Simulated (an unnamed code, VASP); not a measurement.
Two plane-wave programs on BP

```
B P
1.0
    -0.01812    2.26462    2.26462
     2.26462   -0.01812    2.26462
     2.26462    2.26462   -0.01812
B P
1 1
Cartesian
  -0.0016 -0.0016 -0.0016
  1.1294 1.1294 1.1294
```

Change from the starting cell: strained cell.

Alike in both runs: functional PBEsol; k mesh 9 × 9 × 9; occupations gaussian, width 0.02 eV; no spin polarisation.

The unnamed code relaxed the structure, and its values are those at the end. VASP's run is a single point on that final structure, the one shown.

|  | VASP | unnamed code |
| --- | --- | --- |
| version | VASP 6.6.1 | unnamed code |
| potentials or method | VASP PAW PBE potentials, release 64 (B, P) | scalar-relativistic, plane waves, PAW |
| plane-wave cutoff (eV) | 500 | 600 |
| valence electrons in the cell | 8 | 8 |

The unnamed code gave:

| Quantity | Value |
| --- | --- |
| gap on the k mesh at the Fermi level (eV) | 1.08 |
| least direct gap on the mesh (eV) | 3.22 |
| pressure (GPa) | -2.9 |

What did VASP give for the same quantities?

gap on the k mesh at the Fermi level (eV): 1.08; least direct gap on the mesh (eV): 3.22; pressure (GPa): -2.8.

VASP's potentials were made for PBE, not for PBEsol, and the unnamed code warns of the same on its side. The unnamed code's warnings: stress scf threshold loose.

How long it took:

|  | unnamed code | VASP |
| --- | --- | --- |
| wall time | 2.5 s | not given |
| run on | 4 threads | 1 core |
| processor | AMD EPYC 7R13 (Zen 3) | Intel Xeon 8259CL |
| launch command | `dft run input.yaml --threads 4 --pin off --max-ram 10240MiB --backend cpu --events-out ev --progress --plain --runs-dir out` | `mpirun -np 1 vasp_std > vasp.out` |

Each run was timed once on a shared host, so it is rough. The unnamed code's time covers its whole relaxation, of 4 steps. The unnamed code was a development build. These times show the scale of the cost.
